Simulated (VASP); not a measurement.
Wanted: the native input for a VASP 6.6.1 run.

| Property | Result |
| --- | --- |
| Task | single point |
| Functional | LDA |
| Potentials or basis | VASP PAW LDA potentials, release 64 (Hg, Pt) |
| Cutoff | 500 eV |
| k mesh | 12 × 12 × 9 |
| Occupations | methfessel-paxton, width 0.1 eV |
| Spin | no spin polarisation |
| Dipole correction | no |
| Further INCAR settings | ALGO = Normal; EDIFF = 1e-06; NBANDS = 18 |

The structure of HgPt lies in POSCAR:

```
HgPt
1.0
    2.9710000000      0.0000000000      0.0000000000
    0.0000000000      2.9710000000      0.0000000000
    0.0000000000      0.0000000000      3.8377500000
Hg Pt
1 1
Direct
    0.0000000000      0.0000000000      0.0000000000
    0.5000000000      0.5000000000      0.5000000000
```

The input as run:

INCAR

```
PREC = Accurate
ENCUT = 500
EDIFF = 1E-6
ISMEAR = 1
SIGMA = 0.1
LREAL = F
LASPH = T
NELM = 120
ALGO = Normal
ISIF = 2
LWAVE = F
LCHARG = F
GGA = CA
NBANDS = 18
GGA_COMPAT = F
```

KPOINTS

```
regular mesh
0
Gamma
  12 12 9
```

Potentials or basis: VASP PAW LDA potentials, release 64 (Hg, Pt).

Launch:

```sh
$ cat potpaw_LDA.64/Hg/POTCAR potpaw_LDA.64/Pt/POTCAR > POTCAR
$ mpirun -np 1 vasp_std > vasp.out
```

It gave:

```
Pressure               : -0.3 GPa
Band gap on the k mesh : zero (bands 11 and 12 overlap by 3.47 eV)
```

Caveat: spin-orbit coupling is left out, which moves the levels of the heavy elements.

It took 40 s on 1 thread of Intel Xeon 8481C, with other jobs on the host, peak memory 0.2 GiB.
